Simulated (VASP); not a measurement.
# Co (P-3m1) in VASP: notebook, part 2 of 2

VASP 6.6.1.

## 5. Single point, PBE

This run uses another cell than the first one, of 10.89 Å³/atom, 1.220 times its volume.

The input, INCAR:

```
SYSTEM = Co
PREC = Accurate
ENCUT = 520
EDIFF = 1E-6
ISMEAR = -1
SIGMA = 0.08
LREAL = .FALSE.
LASPH = .TRUE.
NELM = 80
ALGO = Normal
ISIF = 2
LWAVE = .FALSE.
LCHARG = .FALSE.
GGA = PE
NBANDS = 16
```

The input, KPOINTS:

```
Automatic mesh
0
G
  15 15 8
  0 0 0
```

The input, POSCAR:

```
Co
1.0
    2.4873648738      0.0000000000      0.0000000000
   -1.2436824369      2.1541211692      0.0000000000
    0.0000000000      0.0000000000      4.0632895034
Co
2
Direct
    0.6666666667      0.3333333333      0.2598610000
    0.3333333333      0.6666666667      0.7401390000
```

Potentials or basis: VASP PAW PBE potentials, release 64 (Co).

On the command line:

```bash
> cat potpaw_PBE.64/Co/POTCAR > POTCAR
> mpirun -np 1 vasp_std > vasp.out
```

OUTCAR:

```text
SYSTEM = Co
   PREC = Accurate
   ENCUT = 520
   EDIFF = 1E-6
   ISMEAR = -1
   LREAL = .FALSE.
   LASPH = .TRUE.
   NELM = 80
   ISIF = 2
   GGA = PE

 ion  position               nearest neighbor table
   1  0.667  0.333  0.260-   2 2.42   2 2.42   2 2.42   2 2.55   2 2.55   2 2.55
   2  0.333  0.667  0.740-   1 2.42   1 2.42   1 2.42   1 2.55   1 2.55   1 2.55

  LATTYP: Found a hexagonal cell.
 ALAT       =     2.4873648738
 C/A-ratio  =     1.6335719565

  Lattice vectors:

 A1 = (   2.4873648738,   0.0000000000,   0.0000000000)
 A2 = (  -1.2436824369,   2.1541211692,   0.0000000000)
 A3 = (   0.0000000000,   0.0000000000,   4.0632895034)

Analysis of symmetry for initial positions (statically):
=====================================================================
 Subroutine PRICEL returns:
 Original cell was already a primitive cell.

 Routine SETGRP: Setting up the symmetry group for a
 hexagonal supercell.

 Subroutine GETGRP returns: Found 12 space group operations
 (whereof 12 operations were pure point group operations)
 out of a pool of 24 trial point group operations.

The static configuration has the point symmetry D_3d.

Analysis of symmetry for dynamics (positions and initial velocities):
=====================================================================
 Subroutine PRICEL returns:
 Original cell was already a primitive cell.

 Routine SETGRP: Setting up the symmetry group for a
 hexagonal supercell.

 Subroutine GETGRP returns: Found 12 space group operations
 (whereof 12 operations were pure point group operations)
 out of a pool of 24 trial point group operations.

The dynamic configuration has the point symmetry D_3d.

 Subroutine INISYM returns: Found 12 space group operations
 (whereof 12 operations are pure point group operations),
 and found     1 'primitive' translations

----------------------------------------------------------------------------------------

                                     Primitive cell

  volume of cell :      21.7715

  direct lattice vectors                    reciprocal lattice vectors
     2.487364874  0.000000000  0.000000000     0.402031889  0.232113220  0.000000000
    -1.243682437  2.154121169  0.000000000     0.000000000  0.464226439  0.000000000
     0.000000000  0.000000000  4.063289503     0.000000000  0.000000000  0.246106018

  length of vectors
     2.487364874  2.487364874  4.063289503     0.464226439  0.464226439  0.246106018

  position of ions in fractional coordinates (direct lattice)
     0.666666667  0.333333333  0.259861000
     0.333333333  0.666666667  0.740139000

  ion indices of the primitive-cell ions
   primitive index   ion index
                 1           1
                 2           2

----------------------------------------------------------------------------------------

 KPOINTS: Automatic mesh

Automatic generation of k-mesh.
 Grid dimensions read from file:
 generate k-points for:   15   15    8

 Generating k-lattice:

  Cartesian coordinates                     Fractional coordinates (reciprocal lattice)
     0.026802126  0.015474215  0.000000000     0.066666667  0.000000000  0.000000000
     0.000000000  0.030948429  0.000000000     0.000000000  0.066666667  0.000000000
     0.000000000  0.000000000  0.030763252     0.000000000  0.000000000  0.125000000

  Length of vectors
     0.030948429  0.030948429  0.030763252

  Shift w.r.t. Gamma in fractional coordinates (k-lattice)
     0.000000000  0.000000000  0.000000000

 Subroutine IBZKPT returns following result:
 ===========================================

 Found    192 irreducible k-points:

 Following reciprocal coordinates:
            Coordinates               Weight
  0.000000  0.000000  0.000000      1.000000
  0.066667 -0.000000  0.000000      6.000000
  0.133333 -0.000000  0.000000      6.000000
  0.200000 -0.000000  0.000000      6.000000
  0.266667 -0.000000  0.000000      6.000000
  0.333333 -0.000000  0.000000      6.000000
[... 16 lines left out ...]
  0.333333  0.200000  0.000000     12.000000
  0.400000  0.200000  0.000000      6.000000
 [... further k-points ...]
   k-points           NKPTS =    192   k-points in BZ     NKDIM =    192   number of bands    NBANDS=     16
   number of dos      NEDOS =    301   number of ions     NIONS =      2
   total plane-waves  NPLWV =   9720
   dimension x,y,z NGX =    18 NGY =   18 NGZ =   30
   dimension x,y,z NGXF=    36 NGYF=   36 NGZF=   60
   ions per type =               2
   NGX,Y,Z   is equivalent  to a cutoff of  12.03, 12.03, 12.27 a.u.
   NGXF,Y,Z  is equivalent  to a cutoff of  24.06, 24.06, 24.55 a.u.
 SYSTEM =  Co
   PREC   = accura    normal or accurate (medium, high low for compatibility)
   ISTART =      0    job   : 0-new  1-cont  2-samecut
   ICHARG =      2    charge: 1-file 2-atom 10-const
   ISPIN  =      1    spin polarized calculation?
   LNONCOLLINEAR =      F non collinear calculations
   LSORBIT =      F    spin-orbit coupling
   LASPH  =      T    aspherical Exc in radial PAW
   ENCUT  =  520.0 eV  38.22 Ry    6.18 a.u.   4.62  4.62  7.56*2*pi/ulx,y,z
   NELM   =     80;   NELMIN=  2; NELMDL= -5     # of ELM steps
   EDIFF  = 0.1E-05   stopping-criterion for ELM
   LREAL  =      F    real-space projection
   EDIFFG = 0.1E-04   stopping-criterion for IOM
   NSW    =      0    number of steps for IOM
   IBRION =     -1    ionic relax: 0-MD 1-quasi-New 2-CG
   NFREE  =      0    steps in history (QN), initial steepest desc. (CG)
   ISIF   =      2    stress and relaxation
   ISYM   =      2    0-nonsym 1-usesym 2-fastsym
   POTIM  = 0.5000    time-step for ionic-motion
   TEBEG  =    0.0;   TEEND  =   0.0 temperature during run
   PSTRESS=    0.0 pullay stress
   NELECT =      18.0000    total number of electrons
   NUPDOWN=      -1.0000    fix difference up-down
   EMIN   =  10.00;   EMAX   =-10.00  energy-range for DOS
   EFERMI =   0.00;   METHOD = LEGACY
   ISMEAR =    -1;   SIGMA  =   0.08  broadening in eV -4-tet -1-fermi 0-gaus
   EFERMI_NEDOS =   21; number of points for ismear=-14 and -15
   IALGO  =     38    algorithm
   IMIX   =      4    mixing-type and parameters
     AMIX     =   0.40;   BMIX     =  1.00
     AMIX_MAG =   1.60;   BMIX_MAG =  1.00
  volume/ion in A,a.u.               =      10.89        73.46
  Fermi-wavevector in a.u.,A,eV,Ry     =   1.536514  2.903591 32.121660  2.360875
  Thomas-Fermi vector in A             =   2.643152
   LORBIT       =      0    0 simple, 1 ext, 2 COOP (PROOUT), +10 PAW based schemes
   GGA     = PE    functional components
   LHFCALC =     F    Hartree Fock is set to
   AEXX    =    0.0000 exact exchange contribution
   IVDW    =     0    specifies the selected vdW correction
   LEPSILON=     F    determine dielectric tensor
   LRPA    =     F    only Hartree local field effects (RPA)
 non-spin polarized calculation
  energy-cutoff  :      520.00
  volume of cell :       21.77
 maximum number of plane-waves:       600
   NGX =  9   NGY =  9   NGZ = 15

 number of electron      17.9999996 magnetization

 Free energy of the ion-electron system (eV)
  ---------------------------------------------------
  ext. energy  EPLUGINS =         0.00000000
  ---------------------------------------------------
  free energy    TOTEN  =       -13.62967664 eV

  energy without entropy =      -13.50475254  energy(sigma->0) =      -13.56721459

 E-fermi :  10.1009     XC(G=0): -13.3975

 val. band max:       10.0986064758   @ k =   0.3333   0.3333   0.1250
 cond. band min:      10.1017147345   @ k =   0.2667   0.2667   0.1250
 fundamental gap:      0.0031082587
 Fermi energy:        10.1009145154

 k-point     1 :       0.0000    0.0000    0.0000
  band No.  band energies     occupation
      1       1.3074      2.00000
      2       5.4970      2.00000
      3       8.2677      2.00000
      4       8.3470      2.00000
      5       8.3470      2.00000
      6       8.6427      2.00000
[... 8 lines left out ...]
     15      35.0648      0.00000
     16      35.1323      0.00000

 k-point     2 :       0.0667   -0.0000    0.0000
  band No.  band energies     occupation
      1       1.4645      2.00000
      2       5.5989      2.00000
      3       8.1225      2.00000
      4       8.4228      2.00000
      5       8.4643      2.00000
      6       8.5996      2.00000
[... 8 lines left out ...]
     15      33.0689      0.00000
     16      33.4209      0.00000
[... 387 lines left out ...]
      5       7.9995      2.00000
      6       8.3159      2.00000
[... 8 lines left out ...]
     15      21.1268      0.00000
     16      24.7671      0.00000

 k-point    24 :       0.4000    0.2000    0.0000
  band No.  band energies     occupation
      1       6.4028      2.00000
      2       6.4252      2.00000
      3       6.5481      2.00000
      4       7.4242      2.00000
      5       8.0339      2.00000
      6       8.2164      2.00000
[... 8 lines left out ...]
     15      21.7678      0.00000
     16      23.5019      0.00000

 [... further k-points ...]
[... 5 lines left out ...]
  --------------------------------------------------------------------------------------
  -------------------------------------------------------------------------------------
  Total       -1.3535060     -1.3535060     -1.7493569      0.0000000      0.0000000      0.0000000
  in kB      -99.6055095    -99.6055095   -128.7364724      0.0000000      0.0000000      0.0000000
  external PRESSURE =    -109.3158305 kB  Pullay stress =       0.0000000 kB

 VOLUME and BASIS-vectors are now :
 -----------------------------------------------------------------------------
  energy-cutoff  :      520.00
  volume of cell :       21.77
      direct lattice vectors                 reciprocal lattice vectors
     2.487364874  0.000000000  0.000000000     0.402031889  0.232113220  0.000000000
    -1.243682437  2.154121169  0.000000000     0.000000000  0.464226439  0.000000000
     0.000000000  0.000000000  4.063289503     0.000000000  0.000000000  0.246106018

 POSITION                                       TOTAL-FORCE (eV/Angst)
 -----------------------------------------------------------------------------------
      1.24368      0.71804      1.05589         0.000000     -0.000000     -0.570054
     -0.00000      1.43608      3.00740        -0.000000      0.000000      0.570054
 -----------------------------------------------------------------------------------
    total drift:                                0.000000     -0.000000     -0.000000

  FREE ENERGIE OF THE ION-ELECTRON SYSTEM (eV)
  ---------------------------------------------------
  free  energy   TOTEN  =       -13.6296766377 eV

  energy  without entropy=      -13.5047525380  energy(sigma->0) =      -13.56721459
```

OSZICAR:

```text
N       E                     dE             d eps       ncg     rms          rms(c)
DAV:   1     0.755461061905E+02    0.75546E+02   -0.84450E+03  6288   0.153E+03
DAV:   2    -0.140779218499E+02   -0.89624E+02   -0.82234E+02  6152   0.239E+02
DAV:   3    -0.161921894024E+02   -0.21143E+01   -0.20653E+01  7752   0.508E+01
DAV:   4    -0.162270028131E+02   -0.34813E-01   -0.34804E-01  8688   0.494E+00
DAV:   5    -0.162272524177E+02   -0.24960E-03   -0.24960E-03  7800   0.411E-01    0.142E+01
DAV:   6    -0.141598085205E+02    0.20674E+01   -0.12219E+01  6512   0.737E+01    0.568E+00
DAV:   7    -0.136682584131E+02    0.49155E+00   -0.19205E+00  7016   0.273E+01    0.170E+00
DAV:   8    -0.136358771312E+02    0.32381E-01   -0.20283E-02  9960   0.237E+00    0.588E-01
DAV:   9    -0.136297879432E+02    0.60892E-02   -0.11967E-03  9264   0.438E-01    0.606E-02
DAV:  10    -0.136296741568E+02    0.11379E-03   -0.10202E-04  7240   0.102E-01    0.396E-02
DAV:  11    -0.136296775588E+02   -0.34020E-05   -0.54135E-06  8184   0.246E-02    0.197E-02
DAV:  12    -0.136296765471E+02    0.10117E-05   -0.65667E-07  4576   0.919E-03    0.238E-03
DAV:  13    -0.136296766377E+02   -0.90594E-07   -0.79567E-08  3472   0.425E-03
   1 F= -.13629677E+02 E0= -.13567215E+02  d E =-.124924E+00
```

Run time: 30 s. Hardware: 1 thread of Intel Xeon 6975P-C (Granite Rapids), shared host; peak memory 0.17 GiB.

What came out:

| Property | Result |
| --- | --- |
| Free energy | -13.6297 eV |
| Pressure | -10.9 GPa |
| Largest force | 0.570 eV/Å |
| Band gap on the k mesh | zero (band 9 reaches 10.42 eV, above the bottom of band 10 at 9.05 eV) |

Forces in eV/Å, atoms in the order of the input:
```
Co   0.000  0.000 -0.570
Co   0.000  0.000  0.570
```

Caveat: the run has no spin polarisation. Spin polarisation is off, so any magnetic state and its effect on volume and gap are missing.

## 6. Single point, PBE (volume scaled by 1.06)

The input, INCAR:

```
SYSTEM = Co
ALGO = Normal
EDIFF = 1E-7
ENCUT = 520
GGA = PE
ISIF = 2
ISMEAR = -1
LASPH = .True.
LCHARG = .True.
LELF = .True.
LREAL = .False.
LVHAR = .True.
LWAVE = .False.
NBANDS = 16
NELM = 80
PREC = Accurate
SIGMA = 0.08
```

The input, KPOINTS:

```
k-points
0
Gamma
  15 15 8
  0 0 0
```

The input, POSCAR:

```
Co
1.0
    2.5361491194      0.0000000000      0.0000000000
   -1.2680745597      2.1963695652      0.0000000000
    0.0000000000      0.0000000000      4.1429820789
Co
2
Direct
    0.6666666667      0.3333333333      0.2598610000
    0.3333333333      0.6666666667      0.7401390000
```

Potentials or basis: VASP PAW PBE potentials, release 64 (Co).

On the command line:

```bash
> cat potpaw_PBE.64/Co/POTCAR > POTCAR
> mpirun -np 1 vasp_std > vasp.out
```

Run time: 30 s. Hardware: 1 thread of Intel Xeon 6975P-C (Granite Rapids), shared host; peak memory 0.18 GiB.

The run converged. Its results:

```yaml
Free_energy: -13.4987 eV
Pressure: -20.6 GPa
Largest_force: 0.407 eV/Å
Band_gap_on_the_k_mesh: zero (band 9 reaches 9.55 eV, above the bottom of band 10 at 8.29 eV)
```

Forces on the atoms (eV/Å):
```
Co   0.000  0.000 -0.407
Co   0.000  0.000  0.407
```

Stress tensor (GPa, compression positive):
```
-19.72   0.00   0.00
  0.00 -19.72   0.00
  0.00   0.00 -22.29
```

Levels at points of the mesh, in eV from the Fermi level:
```tsv
k point	band 6	band 7	band 8	band 9	band 10	band 11	band 12	band 13
(0.00, 0.00, 0.00)	-1.33	-1.33	-0.90	-0.90	0.00	0.11	0.11	6.23
(0.00, 0.00, 0.50)	-1.66	-1.65	-1.65	-0.27	-0.27	-0.12	-0.12	13.83
```

Caveat: the cell differs from its parent crystal (volume scaled by 1.06); the run has no spin polarisation. Spin polarisation is off, so any magnetic state and its effect on volume and gap are missing.

## 7. Overview

```tsv
cell	gap on the mesh (eV)	pressure (GPa)	largest force (eV/Å)
a = 2.328, b = 2.328, c = 3.803 Å, angles 90.0, 90.0, 120.0°, 2 atoms	none	52.4	1.35
a = 2.384, b = 2.384, c = 3.894 Å, angles 90.0, 90.0, 120.0°, 2 atoms	none	23.2	1.03
a = 2.437, b = 2.437, c = 3.980 Å, angles 90.0, 90.0, 120.0°, 2 atoms	none	3.0	0.77
a = 2.487, b = 2.487, c = 4.063 Å, angles 90.0, 90.0, 120.0°, 2 atoms	none	-10.9	0.57
a = 2.536, b = 2.536, c = 4.143 Å, angles 90.0, 90.0, 120.0°, 2 atoms	none	-20.6	0.41
```

Alike in all rows: task single point; level PBE; potentials or basis VASP PAW PBE potentials, release 64 (Co); no spin polarisation; k mesh 15 × 15 × 8; cutoff (eV) 520; smearing fermi-dirac 0.08 eV.

Caveats: the run has no spin polarisation; forces of over 1 eV/Å act on the atoms, so gaps and moduli don't describe the material at rest (some runs).

Total energies depend on the potentials used, so only differences within one code and one set of settings carry meaning.
